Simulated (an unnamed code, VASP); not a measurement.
# Two plane-wave programs on GaN

```xyz
2
Lattice="3.2589 0.0000 0.0000 -1.6294 2.8223 0.0000 0.0000 0.0000 21.3200" Properties=species:S:1:pos:R:3 pbc="T T T"
Ga    0.0000    1.8815   13.5865
N     0.0000    0.0000   13.6475
```

Alike in both runs: task single point; functional revPBE; dispersion D3(BJ); k mesh 12 × 12 × 1; occupations gaussian, width 0.04 eV; no spin polarisation.

```csv
,VASP,unnamed code
version,VASP 6.6.1,unnamed code
potentials or method,"VASP PAW PBE potentials, release 64 (Ga_d, N), cutoff 520 eV","scalar-relativistic, plane waves, PAW"
valence electrons in the cell,18,18
```

The unnamed code gave:

- gap on the k mesh at the Fermi level (eV): 1.94
- least direct gap on the mesh (eV): 2.31
- rms of the force components (eV/Å): 0.121

Task: What did VASP give for the same quantities?

Result: gap on the k mesh at the Fermi level (eV): 1.94; least direct gap on the mesh (eV): 2.33; rms of the force components (eV/Å): 0.124.

VASP's potentials were made for PBE, not for revPBE. Atom by atom the forces differ by 0.003 eV/Å (rms over components). The unnamed code's warnings: xc potential rough in thin density.

Run times:

- unnamed code: 4.3 s of wall time on 2 threads of an Intel Xeon Platinum 8259CL (Skylake/Cascade Lake), started by `dft run input.yaml --threads 2 --pin off --max-ram 5120MiB --backend cpu --events-out ev --progress --plain --runs-dir out`.

Each time is that of a single run on a shared host, so it is rough. A run may also have computed things that aren't shown. The unnamed code was a development build. These times show the scale of the cost.
